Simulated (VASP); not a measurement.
AcP: single point with PBE

Crystal: AcP.

```
CELL_PARAMETERS angstrom
4.19025 0.00000 0.00000
-2.09512 3.62886 0.00000
0.00000 0.00000 3.85576
ATOMIC_POSITIONS crystal
Ac 0.00000 0.00000 0.00000
P 0.66667 0.33333 0.50000
```

```
Program                : VASP 6.6.1
Task                   : single point
Functional             : PBE
Potentials or basis    : VASP PAW PBE potentials, release 64 (Ac, P)
Cutoff                 : 500 eV
k mesh                 : 10 × 10 × 10
Occupations            : gaussian, width 0.05 eV
Spin                   : no spin polarisation
Dipole correction      : no
Further INCAR settings : ALGO = Normal; EDIFF = 1e-06; NBANDS = 15
```

| Quantity | Value |
| --- | --- |
| Pressure | 3.7 GPa |
| Band gap on the k mesh | 0.07 eV (least direct gap 0.24 eV) |

Levels at points of the mesh, in eV from the valence-band top:
```csv
k point,band 4,band 5,band 6,band 7,band 8,band 9,band 10,band 11,band 12,band 13
"(0.00, 0.00, 0.00)",-14.10,-9.66,-1.15,-1.15,-0.22,0.32,1.78,4.01,4.01,4.95
"(0.50, 0.00, 0.00)",-13.98,-8.29,-3.04,-0.95,-0.29,0.07,3.93,4.37,4.51,4.85
"(0.00, 0.00, 0.50)",-14.15,-7.71,-3.85,-0.89,-0.89,2.08,2.08,3.12,3.12,3.12
"(0.50, 0.00, 0.50)",-14.31,-8.75,-2.45,-1.80,-1.66,2.19,3.99,4.88,5.53,5.75
```

Wall time 100 s on 1 thread of Intel Xeon 8259CL, with other jobs on the host, peak memory 0.24 GiB.

Caveat: the cell stands under pressure; spin-orbit coupling is left out, which moves the levels of the heavy elements. A k mesh can miss the band edges.
